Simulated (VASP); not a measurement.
# CuO2 (Cmcm) in VASP: a series of runs

The runs below take CuO2 through single point, with PBEsol.

Program: VASP 6.6.1. These are calculated values, not measurements. Logs are shortened: lines on timing, memory, paths and dates and some standing lists are left out, and cuts for length are marked.

## 1. The cell of the first run

The structure is orthorhombic, space group Cmcm (No. 63). Conventional cell: a = 2.830 Å, b = 8.907 Å, c = 3.734 Å, α = 90.00°, β = 90.00°, γ = 90.00°. Within 2.5 Å of Cu (site symmetry m2m) lie 6 O at 1.87 to 1.92 Å. Within 2.6 Å of O (site symmetry m2m) lie 4 Cu at 1.91 to 1.92 Å and 7 O at 2.40 to 2.52 Å. O (site symmetry m2m) has 2 Cu at 1.87 Å and 5 O at 1.89 to 2.52 Å within 2.6 Å.

## 2. Single point, PBEsol

Input file INCAR:

```
  PREC = Accurate
  ENCUT = 820
  EDIFF = 1E-6
  ISMEAR = -1
  SIGMA = 0.05
  LREAL = F
  LASPH = T
  NELM = 120
  ALGO = Normal
  ISIF = 2
  LWAVE = F
  LCHARG = T
  GGA = PS
  LELF = T
  LVHAR = T
  NBANDS = 40
  GGA_COMPAT = F
```

Input file KPOINTS:

```
regular mesh
0
Gamma
  10 10 6
```

Input file POSCAR:

```
CuO2
1.0
    1.4150583652     -4.4533291168      0.0000000000
    1.4150583652      4.4533291168      0.0000000000
    0.0000000000      0.0000000000      3.7341739965
Cu O
2 4
Direct
    0.1553383784      0.8446616216      0.7500000000
    0.8446616216      0.1553383784      0.2500000000
    0.8006380671      0.1993619329      0.7500000000
    0.1993619329      0.8006380671      0.2500000000
    0.5176187815      0.4823812185      0.7500000000
    0.4823812185      0.5176187815      0.2500000000
```

Potentials or basis: VASP PAW PBE potentials, release 64 (Cu_sv_GW, O).

The run is started by

```
cat potpaw_PBE.64/Cu_sv_GW/POTCAR potpaw_PBE.64/O/POTCAR > POTCAR
mpirun -np 1 vasp_std > vasp.out
```

OUTCAR:

```text
PREC = Accurate
   ENCUT = 820
   EDIFF = 1E-6
   ISMEAR = -1
   LREAL = F
   LASPH = T
   NELM = 120
   ISIF = 2
   GGA = PS

 ion  position               nearest neighbor table
   1  0.155  0.845  0.750-   5 1.87   5 1.87   4 1.91   4 1.91   3 1.92   3 1.92
   2  0.845  0.155  0.250-   6 1.87   6 1.87   3 1.91   3 1.91   4 1.92   4 1.92
   3  0.801  0.199  0.750-   2 1.91   2 1.91   1 1.92   1 1.92
   4  0.199  0.801  0.250-   1 1.91   1 1.91   2 1.92   2 1.92
   5  0.518  0.482  0.750-   1 1.87   1 1.87   6 1.89   6 1.89
   6  0.482  0.518  0.250-   2 1.87   2 1.87   5 1.89   5 1.89

  LATTYP: Found a base centered orthorhombic cell.
 ALAT       =     2.8301167304
 B/A-ratio  =     3.1470992479
 C/A-ratio  =     1.3194416882

  Lattice vectors:

 A1 = (   1.4150583652,  -4.4533291168,   0.0000000000)
 A2 = (   1.4150583652,   4.4533291168,   0.0000000000)
 A3 = (   0.0000000000,   0.0000000000,   3.7341739965)

Analysis of symmetry for initial positions (statically):
=====================================================================
 Subroutine PRICEL returns:
 Original cell was already a primitive cell.

 Routine SETGRP: Setting up the symmetry group for a
 base centered orthorhombic supercell.

 Subroutine GETGRP returns: Found  8 space group operations
 (whereof  4 operations were pure point group operations)
 out of a pool of  8 trial point group operations.

The static configuration has the point symmetry C_2h.
 The point group associated with its full space group is D_2h.

Analysis of symmetry for dynamics (positions and initial velocities):
=====================================================================
 Subroutine PRICEL returns:
 Original cell was already a primitive cell.

 Routine SETGRP: Setting up the symmetry group for a
 base centered orthorhombic supercell.

 Subroutine GETGRP returns: Found  8 space group operations
 (whereof  4 operations were pure point group operations)
 out of a pool of  8 trial point group operations.

The dynamic configuration has the point symmetry C_2h.
 The point group associated with its full space group is D_2h.

 Subroutine INISYM returns: Found  8 space group operations
 (whereof  4 operations are pure point group operations),
 and found     1 'primitive' translations

----------------------------------------------------------------------------------------

                                     Primitive cell

  volume of cell :      47.0634

  direct lattice vectors                    reciprocal lattice vectors
     1.415058365 -4.453329117  0.000000000     0.353342316 -0.112275555  0.000000000
     1.415058365  4.453329117  0.000000000     0.353342316  0.112275555  0.000000000
     0.000000000  0.000000000  3.734173997     0.000000000  0.000000000  0.267796841

  length of vectors
     4.672743348  4.672743348  3.734173997     0.370751389  0.370751389  0.267796841

  position of ions in fractional coordinates (direct lattice)
     0.155338378  0.844661622  0.750000000
     0.844661622  0.155338378  0.250000000
     0.800638067  0.199361933  0.750000000
     0.199361933  0.800638067  0.250000000
     0.517618781  0.482381219  0.750000000
     0.482381219  0.517618781  0.250000000

  ion indices of the primitive-cell ions
   primitive index   ion index
                 1           1
                 2           2
                 3           3
                 4           4
                 5           5
                 6           6

----------------------------------------------------------------------------------------

 KPOINTS: regular mesh

Automatic generation of k-mesh.
 Grid dimensions read from file:
 generate k-points for:   10   10    6

 Generating k-lattice:

  Cartesian coordinates                     Fractional coordinates (reciprocal lattice)
     0.035334232 -0.011227556  0.000000000     0.100000000 -0.000000000  0.000000000
     0.035334232  0.011227556  0.000000000    -0.000000000  0.100000000  0.000000000
     0.000000000  0.000000000  0.044632807     0.000000000  0.000000000  0.166666667

  Length of vectors
     0.037075139  0.037075139  0.044632807

  Shift w.r.t. Gamma in fractional coordinates (k-lattice)
     0.000000000  0.000000000  0.000000000

 Subroutine IBZKPT returns following result:
 ===========================================

 Found    124 irreducible k-points:

 Following reciprocal coordinates:
            Coordinates               Weight
  0.000000  0.000000  0.000000      1.000000
  0.100000 -0.000000  0.000000      4.000000
  0.200000 -0.000000  0.000000      4.000000
  0.300000 -0.000000  0.000000      4.000000
  0.400000 -0.000000  0.000000      4.000000
  0.500000 -0.000000  0.000000      2.000000
[... 16 lines left out ...]
  0.300000  0.300000  0.000000      2.000000
  0.400000  0.300000  0.000000      4.000000
 [... further k-points ...]
   k-points           NKPTS =    124   k-points in BZ     NKDIM =    124   number of bands    NBANDS=     40
   number of dos      NEDOS =    301   number of ions     NIONS =      6
   total plane-waves  NPLWV =  82944
   dimension x,y,z NGX =    48 NGY =   48 NGZ =   36
   dimension x,y,z NGXF=    96 NGYF=   96 NGZF=   72
   ions per type =               2   4
   NGX,Y,Z   is equivalent  to a cutoff of  17.08, 17.08, 16.03 a.u.
   NGXF,Y,Z  is equivalent  to a cutoff of  34.15, 34.15, 32.05 a.u.
 SYSTEM =  unknown system
   PREC   = accura    normal or accurate (medium, high low for compatibility)
   ISTART =      0    job   : 0-new  1-cont  2-samecut
   ICHARG =      2    charge: 1-file 2-atom 10-const
   ISPIN  =      1    spin polarized calculation?
   LNONCOLLINEAR =      F non collinear calculations
   LSORBIT =      F    spin-orbit coupling
   LASPH  =      T    aspherical Exc in radial PAW
   ENCUT  =  820.0 eV  60.27 Ry    7.76 a.u.  10.91 10.91  8.72*2*pi/ulx,y,z
   NELM   =    120;   NELMIN=  2; NELMDL= -5     # of ELM steps
   EDIFF  = 0.1E-05   stopping-criterion for ELM
   LREAL  =      F    real-space projection
   EDIFFG = 0.1E-04   stopping-criterion for IOM
   NSW    =      0    number of steps for IOM
   IBRION =     -1    ionic relax: 0-MD 1-quasi-New 2-CG
   NFREE  =      0    steps in history (QN), initial steepest desc. (CG)
   ISIF   =      2    stress and relaxation
   ISYM   =      2    0-nonsym 1-usesym 2-fastsym
   POTIM  = 0.5000    time-step for ionic-motion
   TEBEG  =    0.0;   TEEND  =   0.0 temperature during run
   PSTRESS=    0.0 pullay stress
   NELECT =      62.0000    total number of electrons
   NUPDOWN=      -1.0000    fix difference up-down
   EMIN   =  10.00;   EMAX   =-10.00  energy-range for DOS
   EFERMI =   0.00;   METHOD = LEGACY
   ISMEAR =    -1;   SIGMA  =   0.05  broadening in eV -4-tet -1-fermi 0-gaus
   EFERMI_NEDOS =   21; number of points for ismear=-14 and -15
   IALGO  =     38    algorithm
   IMIX   =      4    mixing-type and parameters
     AMIX     =   0.40;   BMIX     =  1.00
     AMIX_MAG =   1.60;   BMIX_MAG =  1.00
  volume/ion in A,a.u.               =       7.84        52.93
  Fermi-wavevector in a.u.,A,eV,Ry     =   1.794641  3.391379 43.820760  3.220735
  Thomas-Fermi vector in A             =   2.856555
   LORBIT       =      0    0 simple, 1 ext, 2 COOP (PROOUT), +10 PAW based schemes
   GGA     = PS    functional components
   LHFCALC =     F    Hartree Fock is set to
   AEXX    =    0.0000 exact exchange contribution
   IVDW    =     0    specifies the selected vdW correction
   LEPSILON=     F    determine dielectric tensor
   LRPA    =     F    only Hartree local field effects (RPA)
 non-spin polarized calculation
  energy-cutoff  :      820.00
  volume of cell :       47.06
 maximum number of plane-waves:      2538
 NGX is ok and might be reduce to    48

 number of electron      62.0000004 magnetization

 Free energy of the ion-electron system (eV)
  ---------------------------------------------------
  ext. energy  EPLUGINS =         0.00000000
  ---------------------------------------------------
  free energy    TOTEN  =       -29.61921325 eV

  energy without entropy =      -29.58156389  energy(sigma->0) =      -29.60038857

 E-fermi :   6.7467     XC(G=0): -13.5699

 val. band max:        6.7460803717   @ k =   0.3000   0.2000   0.1667
 cond. band min:       6.7504600094   @ k =   0.4000   0.2000   0.1667
 fundamental gap:      0.0043796377
 Fermi energy:         6.7467295595

 k-point     1 :       0.0000    0.0000    0.0000
  band No.  band energies     occupation
      1    -106.7778      2.00000
      2    -106.7760      2.00000
      3     -64.3714      2.00000
      4     -64.3666      2.00000
      5     -64.2919      2.00000
      6     -64.2823      2.00000
[... 32 lines left out ...]
     39      19.8350      0.00000
     40      21.7539      0.00000

 k-point     2 :       0.1000   -0.0000    0.0000
  band No.  band energies     occupation
      1    -106.7776      2.00000
      2    -106.7759      2.00000
      3     -64.3731      2.00000
      4     -64.3685      2.00000
      5     -64.2915      2.00000
      6     -64.2824      2.00000
[... 32 lines left out ...]
     39      20.0961      0.00000
     40      21.4644      0.00000

 k-point     3 :       0.2000   -0.0000    0.0000
  band No.  band energies     occupation
      1    -106.7772      2.00000
      2    -106.7758      2.00000
      3     -64.3775      2.00000
      4     -64.3734      2.00000
      5     -64.2902      2.00000
      6     -64.2825      2.00000
[... 853 lines left out ...]
  band No.  band energies     occupation
      1    -106.7761      2.00000
      2    -106.7757      2.00000
      3     -64.3870      2.00000
      4     -64.3853      2.00000
      5     -64.2858      2.00000
      6     -64.2842      2.00000
[... 32 lines left out ...]
     39      21.1261      0.00000
     40      21.1612      0.00000

 k-point    24 :       0.4000    0.3000    0.0000
  band No.  band energies     occupation
      1    -106.7766      2.00000
      2    -106.7758      2.00000
      3     -64.3831      2.00000
      4     -64.3798      2.00000
      5     -64.2877      2.00000
      6     -64.2836      2.00000
[... 32 lines left out ...]
     39      20.4238      0.00000
     40      21.0932      0.00000

 [... further k-points ...]

------------------------ aborting loop because EDIFF is reached ----------------------------------------

  FORCE on cell =-STRESS in cart. coord.  units (eV):
  Direction    XX          YY          ZZ          XY          YZ          ZX
  --------------------------------------------------------------------------------------
  -------------------------------------------------------------------------------------
  Total        8.7950885      8.7188859      8.6469358      0.0000000      0.0000000      0.0000000
  in kB      299.4105551    296.8163942    294.3670036      0.0000000      0.0000000      0.0000000
  external PRESSURE =     296.8646510 kB  Pullay stress =       0.0000000 kB

 VOLUME and BASIS-vectors are now :
 -----------------------------------------------------------------------------
  energy-cutoff  :      820.00
  volume of cell :       47.06
      direct lattice vectors                 reciprocal lattice vectors
     1.415058365 -4.453329117  0.000000000     0.353342316 -0.112275555  0.000000000
     1.415058365  4.453329117  0.000000000     0.353342316  0.112275555  0.000000000
     0.000000000  0.000000000  3.734173997     0.000000000  0.000000000  0.267796841

 POSITION                                       TOTAL-FORCE (eV/Angst)
 -----------------------------------------------------------------------------------
      1.41506      3.06978      2.80063         0.000000      0.008488      0.000000
      1.41506     -3.06978      0.93354         0.000000     -0.008488     -0.000000
      1.41506     -2.67768      2.80063         0.000000     -0.010188     -0.000000
      1.41506      2.67768      0.93354         0.000000      0.010188     -0.000000
      1.41506     -0.15692      2.80063         0.000000      0.020957     -0.000000
      1.41506      0.15692      0.93354         0.000000     -0.020957      0.000000
 -----------------------------------------------------------------------------------
    total drift:                                0.000000     -0.000000      0.000000

  FREE ENERGIE OF THE ION-ELECTRON SYSTEM (eV)
  ---------------------------------------------------
  free  energy   TOTEN  =       -29.6192132495 eV

  energy  without entropy=      -29.5815638856  energy(sigma->0) =      -29.60038857
```

Run time: 30 min. Hardware: 1 thread of AMD EPYC 7R43 (Zen 3), shared host; peak memory 0.51 GiB.

What came out:

- Free energy: -29.6192 eV
- Pressure: 29.7 GPa
- Largest force: 0.021 eV/Å
- Band gap on the k mesh: zero (bands 31 and 32 overlap by 1.30 eV)

Forces in eV/Å, atoms in the order of the input:
```
Cu   0.000  0.008  0.000
Cu   0.000 -0.008  0.000
O    0.000 -0.010  0.000
O    0.000  0.010  0.000
O    0.000  0.021  0.000
O    0.000 -0.021  0.000
```

Levels at points of the mesh, in eV from the Fermi level:
```
           k point  band 28  band 29  band 30  band 31  band 32  band 33  band 34  band 35
(0.00, 0.00, 0.00)    -1.96    -1.26    -1.12    -1.09    -0.29     0.48     2.26     6.31
(0.50, 0.00, 0.00)    -2.71    -2.30    -1.94    -1.47     0.11     0.19     2.48    10.48
(0.50, 0.50, 0.00)    -2.23    -2.20    -1.26    -0.69     0.44     0.89     2.38     8.49
(0.00, 0.00, 0.50)    -2.26    -0.80    -0.80     0.08     0.08     0.13     0.13     9.13
(0.50, 0.00, 0.50)    -2.96    -1.22    -1.22    -0.12    -0.12     0.85     0.85    11.19
(0.50, 0.50, 0.50)    -2.37    -1.41    -1.41     0.65     0.65     0.72     0.72     9.61
```

Caveat: the cell stands under pressure; the PAW data sets were made with another functional, which shifts forces and pressure a little; semilocal functionals often make such compounds metallic where correlation or magnetic order opens a gap, which also shifts bond lengths. With open d or f shells a metallic result of PBEsol can be an artefact of self-interaction; +U or a hybrid may open a gap.

## 3. Single point, PBEsol

This run uses another cell than the first one, of 9.00 Å³/atom.

Input file INCAR:

```
ALGO = Normal ; EDIFF = 1E-6
ENCUT = 820 ; GGA = PS
GGA_COMPAT = F ; ISIF = 2
ISMEAR = -1 ; LASPH = T
LCHARG = F ; LREAL = F
LWAVE = F ; NBANDS = 40
NELM = 120 ; PREC = Accurate
SIGMA = 0.05
```

Input file KPOINTS:

```
k-points
0
Gamma
  10 10 6
```

Input file POSCAR:

```
CuO2
1.0
    1.4666675301     -4.9239185584      0.0000000000
    1.4666675301      4.9239185584      0.0000000000
    0.0000000000      0.0000000000      3.7396404736
Cu O
2 4
Direct
    0.1563878883      0.8436121117      0.7500000000
    0.8436121117      0.1563878883      0.2500000000
    0.7936070139      0.2063929861      0.7500000000
    0.2063929861      0.7936070139      0.2500000000
    0.5279426576      0.4720573424      0.7500000000
    0.4720573424      0.5279426576      0.2500000000
```

Potentials or basis: VASP PAW PBE potentials, release 64 (Cu_sv_GW, O).

The run is started by

```
cat potpaw_PBE.64/Cu_sv_GW/POTCAR potpaw_PBE.64/O/POTCAR > POTCAR
mpirun -np 1 vasp_std > vasp.out
```

Wall time 17 min (1 thread of Intel Xeon Platinum 8375C at 2.90GHz (Ice Lake), shared host); peak memory 0.62 GiB.

Results (log left out):

- Free energy: -30.2356 eV
- Pressure: 1.8 GPa
- Largest force: 0.016 eV/Å
- Band gap on the k mesh: zero (bands 31 and 32 overlap by 0.84 eV)

Forces in eV/Å, atoms in the order of the input:
```
Cu   0.000 -0.005  0.000
Cu   0.000  0.005  0.000
O    0.000 -0.004  0.000
O    0.000  0.004  0.000
O    0.000  0.016  0.000
O    0.000 -0.016  0.000
```

Stress tensor (GPa, compression positive):
```
1.93 0.00 0.00
0.00 1.77 0.00
0.00 0.00 1.60
```

Levels at points of the mesh, in eV from the Fermi level:
```
           k point  band 29  band 30  band 31  band 32  band 33  band 34
(0.00, 0.00, 0.00)    -1.51    -1.10    -0.72    -0.18     0.64     1.75
(0.50, 0.00, 0.00)    -1.85    -1.83    -1.27     0.07     0.14     1.93
(0.50, 0.50, 0.00)    -1.59    -1.07    -0.48     0.21     0.61     1.89
(0.00, 0.00, 0.50)    -0.70    -0.70     0.25     0.25     0.26     0.26
(0.50, 0.00, 0.50)    -1.01    -1.01     0.18     0.18     0.66     0.66
(0.50, 0.50, 0.50)    -0.68    -0.68     0.41     0.41     0.49     0.49
```

Caveat: the PAW data sets were made with another functional, which shifts forces and pressure a little; semilocal functionals often make such compounds metallic where correlation or magnetic order opens a gap, which also shifts bond lengths. With open d or f shells a metallic result of PBEsol can be an artefact of self-interaction; +U or a hybrid may open a gap.

(Part 1 of 2 ends here.)
